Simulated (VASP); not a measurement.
# CdTe6 (P3m1) in VASP: single point with PBE

Aim: the single point of CdTe6 with PBE.

Program: VASP 6.6.1. These are calculated values, not measurements. Logs are shortened: lines on timing, memory, paths and dates and some standing lists are left out, and cuts for length are marked.

## (1) The cell of the first run

The structure is trigonal, space group P3m1 (No. 156). The conventional cell has a = 4.684 Å, b = 4.684 Å, c = 12.788 Å, α = 90.00°, β = 90.00°, γ = 120.00°. Cd (site symmetry 3m) has 4 Te at 2.91 Å within 3.8 Å. Te (site symmetry 3m) has 3 Cd at 2.91 Å and 3 Te at 3.50 Å within 3.8 Å. Within 3.8 Å of Te (site symmetry 3m) lie 1 Cd at 2.91 Å and 3 Te at 3.11 Å. Te (site symmetry 3m) has 6 Te at 3.11 to 3.19 Å within 4.1 Å. Te (site symmetry 3m) has 6 Te at 3.06 to 3.50 Å within 4.0 Å. Within 4.0 Å of Te (site symmetry 3m) lie 6 Te at 3.06 to 3.32 Å. Within 4.4 Å of Te (site symmetry 3m) lie 12 Te at 3.19 to 4.30 Å.

## (2) Single point, PBE

INCAR

```
ALGO = Normal ; EDIFF = 1E-6
ENCUT = 500 ; GGA = PE
GGA_COMPAT = F ; ISIF = 2
ISMEAR = 0 ; LASPH = T
LCHARG = F ; LREAL = F
LWAVE = F ; NBANDS = 33
NELM = 120 ; PREC = Accurate
SIGMA = 0.1
```

KPOINTS

```
k-points
0
Gamma
  6 6 2
```

POSCAR

```
CdTe6
1.0
    4.6836790274      0.0000000000      0.0000000000
   -2.3418395137      4.0561850209      0.0000000000
    0.0000000000      0.0000000000     12.7875326162
Cd Te
1 6
Direct
    0.0000000000      0.0000000000      0.2093269454
    0.3333333333      0.6666666667      0.2935101030
    0.0000000000      0.0000000000      0.9821185622
    0.6666666667      0.3333333333      0.8615873385
    0.6666666667      0.3333333333      0.4673901875
    0.0000000000      0.0000000000      0.5787647049
    0.3333333333      0.6666666667      0.7293021585
```

Potentials or basis: VASP PAW PBE potentials, release 64 (Cd, Te).

The run is started by

```console
cat potpaw_PBE.64/Cd/POTCAR potpaw_PBE.64/Te/POTCAR > POTCAR
mpirun -np 1 vasp_std > vasp.out
```

OUTCAR:

```text
EDIFF = 1E-6
   ENCUT = 500
   GGA = PE
   ISIF = 2
   ISMEAR = 0
   LASPH = T
   LREAL = F
   NELM = 120
   PREC = Accurate

 ion  position               nearest neighbor table
   1  0.000  0.000  0.209-   3 2.91   2 2.91   2 2.91   2 2.91
   2  0.333  0.667  0.294-   1 2.91   1 2.91   1 2.91   5 3.50   5 3.50   5 3.50
   3  0.000  0.000  0.982-   1 2.91   4 3.11   4 3.11   4 3.11
   4  0.667  0.333  0.862-   3 3.11   3 3.11   3 3.11   7 3.19   7 3.19   7 3.19
   5  0.667  0.333  0.467-   6 3.06   6 3.06   6 3.06   2 3.50   2 3.50   2 3.50
   6  0.000  0.000  0.579-   5 3.06   5 3.06   5 3.06   7 3.32   7 3.32   7 3.32
   7  0.333  0.667  0.729-   4 3.19   4 3.19   4 3.19   6 3.32   6 3.32   6 3.32

  LATTYP: Found a hexagonal cell.
 ALAT       =     4.6836790274
 C/A-ratio  =     2.7302324821

  Lattice vectors:

 A1 = (   4.6836790274,   0.0000000000,   0.0000000000)
 A2 = (  -2.3418395137,   4.0561850209,   0.0000000000)
 A3 = (   0.0000000000,   0.0000000000,  12.7875326162)

Analysis of symmetry for initial positions (statically):
=====================================================================
 Subroutine PRICEL returns:
 Original cell was already a primitive cell.

 Routine SETGRP: Setting up the symmetry group for a
 hexagonal supercell.

 Subroutine GETGRP returns: Found  6 space group operations
 (whereof  6 operations were pure point group operations)
 out of a pool of 24 trial point group operations.

The static configuration has the point symmetry C_3v.

Analysis of symmetry for dynamics (positions and initial velocities):
=====================================================================
 Subroutine PRICEL returns:
 Original cell was already a primitive cell.

 Routine SETGRP: Setting up the symmetry group for a
 hexagonal supercell.

 Subroutine GETGRP returns: Found  6 space group operations
 (whereof  6 operations were pure point group operations)
 out of a pool of 24 trial point group operations.

The dynamic configuration has the point symmetry C_3v.

 Subroutine INISYM returns: Found  6 space group operations
 (whereof  6 operations are pure point group operations),
 and found     1 'primitive' translations

----------------------------------------------------------------------------------------

                                     Primitive cell

  volume of cell :     242.9359

[... 90 lines left out ...]
   NSW    =      0    number of steps for IOM
   IBRION =     -1    ionic relax: 0-MD 1-quasi-New 2-CG
   NFREE  =      0    steps in history (QN), initial steepest desc. (CG)
   ISIF   =      2    stress and relaxation
   ISYM   =      2    0-nonsym 1-usesym 2-fastsym
   POTIM  = 0.5000    time-step for ionic-motion
   TEBEG  =    0.0;   TEEND  =   0.0 temperature during run
   PSTRESS=    0.0 pullay stress
   NELECT =      48.0000    total number of electrons
   NUPDOWN=      -1.0000    fix difference up-down
   EMIN   =  10.00;   EMAX   =-10.00  energy-range for DOS
   EFERMI =   0.00;   METHOD = LEGACY
   ISMEAR =     0;   SIGMA  =   0.10  broadening in eV -4-tet -1-fermi 0-gaus
   EFERMI_NEDOS =   21; number of points for ismear=-14 and -15
   IALGO  =     38    algorithm
   IMIX   =      4    mixing-type and parameters
     AMIX     =   0.40;   BMIX     =  1.00
     AMIX_MAG =   1.60;   BMIX_MAG =  1.00
  volume/ion in A,a.u.               =      34.71       234.20
  Fermi-wavevector in a.u.,A,eV,Ry     =   0.953509  1.801870 12.370131  0.909179
  Thomas-Fermi vector in A             =   2.082170
   LORBIT       =      0    0 simple, 1 ext, 2 COOP (PROOUT), +10 PAW based schemes
   GGA     = PE    functional components
   LHFCALC =     F    Hartree Fock is set to
   AEXX    =    0.0000 exact exchange contribution
   IVDW    =     0    specifies the selected vdW correction
   LEPSILON=     F    determine dielectric tensor
   LRPA    =     F    only Hartree local field effects (RPA)
 non-spin polarized calculation
 Gauss-broadening in eV      SIGMA  =   0.10
  energy-cutoff  :      500.00
  volume of cell :      242.94
 maximum number of plane-waves:      6221
 NGX is ok and might be reduce to    36

 number of electron      47.9999996 magnetization

 Free energy of the ion-electron system (eV)
  ---------------------------------------------------
  ext. energy  EPLUGINS =         0.00000000
  ---------------------------------------------------
  free energy    TOTEN  =       -19.53385296 eV

  energy without entropy =      -19.51032376  energy(sigma->0) =      -19.52208836

 E-fermi :   4.9586     XC(G=0):  -8.8590

 val. band max:        4.9387976928   @ k =   0.3333   0.3333   0.0000
 cond. band min:       5.0226470831   @ k =   0.1667   0.0000   0.5000
 fundamental gap:      0.0838493904
 Fermi energy:         4.9586266833

 k-point     1 :       0.0000    0.0000    0.0000
  band No.  band energies     occupation
      1      -8.5848      2.00000
      2      -8.0436      2.00000
      3      -6.5509      2.00000
      4      -5.9084      2.00000
      5      -4.7202      2.00000
      6      -3.9782      2.00000
[... 493 lines left out ...]
     32       9.4745      0.00000
     33       9.6363      0.00000

------------------------ aborting loop because EDIFF is reached ----------------------------------------

  FORCE on cell =-STRESS in cart. coord.  units (eV):
  Direction    XX          YY          ZZ          XY          YZ          ZX
  --------------------------------------------------------------------------------------
  -------------------------------------------------------------------------------------
  Total       -0.3897429     -0.3897429     -0.0651625      0.0000000     -0.0000000     -0.0000000
  in kB       -2.5703787     -2.5703787     -0.4297507      0.0000000     -0.0000000     -0.0000000
  external PRESSURE =      -1.8568361 kB  Pullay stress =       0.0000000 kB

 VOLUME and BASIS-vectors are now :
 -----------------------------------------------------------------------------
  energy-cutoff  :      500.00
  volume of cell :      242.94
      direct lattice vectors                 reciprocal lattice vectors
     4.683679027  0.000000000  0.000000000     0.213507372  0.123268539  0.000000000
    -2.341839514  4.056185021  0.000000000     0.000000000  0.246537077  0.000000000
     0.000000000  0.000000000 12.787532616     0.000000000  0.000000000  0.078201169

 POSITION                                       TOTAL-FORCE (eV/Angst)
 -----------------------------------------------------------------------------------
      0.00000      0.00000      2.67678         0.000000     -0.000000      0.065987
     -0.00000      2.70412      3.75327        -0.000000     -0.000000     -0.107594
      0.00000      0.00000     12.55887         0.000000     -0.000000      0.063450
      2.34184      1.35206     11.01758        -0.000000      0.000000     -0.119135
      2.34184      1.35206      5.97677        -0.000000      0.000000     -0.084199
      0.00000      0.00000      7.40097         0.000000     -0.000000      0.258118
     -0.00000      2.70412      9.32598         0.000000     -0.000000     -0.076628
 -----------------------------------------------------------------------------------
    total drift:                                0.000000     -0.000000     -0.000038

  FREE ENERGIE OF THE ION-ELECTRON SYSTEM (eV)
  ---------------------------------------------------
  free  energy   TOTEN  =       -19.5338529573 eV

  energy  without entropy=      -19.5103237564  energy(sigma->0) =      -19.52208836
```

OSZICAR:

```text
N       E                     dE             d eps       ncg     rms          rms(c)
DAV:   1     0.241897913107E+03    0.24190E+03   -0.17929E+04   924   0.115E+03
DAV:   2    -0.196189795008E+01   -0.24386E+03   -0.23180E+03  1110   0.219E+02
DAV:   3    -0.194341963758E+02   -0.17472E+02   -0.17066E+02  1141   0.581E+01
DAV:   4    -0.198341094053E+02   -0.39991E+00   -0.39853E+00  1096   0.897E+00
DAV:   5    -0.198405087373E+02   -0.63993E-02   -0.63977E-02  1150   0.128E+00    0.168E+01
DAV:   6    -0.195253869282E+02    0.31512E+00   -0.65313E-01  1077   0.538E+00    0.107E+01
DAV:   7    -0.195628672472E+02   -0.37480E-01   -0.47359E-01  1042   0.322E+00    0.236E+00
DAV:   8    -0.195370667536E+02    0.25800E-01   -0.86391E-02  1024   0.204E+00    0.136E+00
DAV:   9    -0.195348081203E+02    0.22586E-02   -0.13509E-02  1017   0.629E-01    0.118E+00
DAV:  10    -0.195346663896E+02    0.14173E-03   -0.91259E-03  1075   0.440E-01    0.259E-01
DAV:  11    -0.195338524132E+02    0.81398E-03   -0.30376E-03  1053   0.298E-01    0.119E-01
DAV:  12    -0.195338493368E+02    0.30764E-05   -0.53860E-04  1018   0.109E-01    0.874E-02
DAV:  13    -0.195338510882E+02   -0.17514E-05   -0.42600E-05  1152   0.274E-02    0.760E-02
DAV:  14    -0.195338530871E+02   -0.19988E-05   -0.11359E-05  1011   0.163E-02    0.452E-02
DAV:  15    -0.195338529573E+02    0.12975E-06   -0.94404E-06  1027   0.151E-02
   1 F= -.19533853E+02 E0= -.19522088E+02  d E =-.235292E-01
```

stdout:

```text
POSCAR found type information on POSCAR CdTe
 POSCAR found :  2 types and       7 ions
 scaLAPACK will be used
 LDA part: xc-table for (Slater+PW92), standard interpolation
 POSCAR, INCAR and KPOINTS ok, starting setup
 FFT: planning ... GRIDC
 FFT: planning ... GRID_SOFT
 FFT: planning ... GRID
 WAVECAR not read
 entering main loop
```

Wall time 2.3 min (1 thread of Intel Xeon (Emerald Rapids), shared host); peak memory 0.38 GiB.

What came out:

```
Free energy            : -19.5339 eV
Pressure               : -0.2 GPa
Largest force          : 0.258 eV/Å
Band gap on the k mesh : zero (bands 24 and 25 overlap by 1.10 eV)
```

Forces on the atoms (eV/Å):
```
Cd   0.000  0.000  0.066
Te   0.000  0.000 -0.108
Te   0.000  0.000  0.063
Te   0.000  0.000 -0.119
Te   0.000  0.000 -0.084
Te   0.000  0.000  0.258
Te   0.000  0.000 -0.077
```

Stress tensor (GPa, compression positive):
```
-0.26  0.00  0.00
 0.00 -0.26  0.00
 0.00  0.00 -0.04
```

Levels at points of the mesh, in eV from the Fermi level:
```csv
k point,band 21,band 22,band 23,band 24,band 25,band 26,band 27,band 28
"(0.00, 0.00, 0.00)",-1.73,-1.19,-1.19,-1.08,-0.49,-0.49,0.08,0.80
"(0.50, 0.00, 0.00)",-1.32,-1.26,-0.86,-0.57,0.45,0.80,1.45,2.01
"(0.00, 0.00, 0.50)",-1.82,-1.33,-1.33,-0.71,-0.27,-0.27,-0.25,0.65
"(0.50, 0.00, 0.50)",-2.04,-1.56,-1.36,0.09,0.71,1.02,1.47,1.82
```

Caveat: spin-orbit coupling is left out, which moves the levels of the heavy elements.

The gap in the log of VASP goes by the Fermi energy; the results here count the filled bands.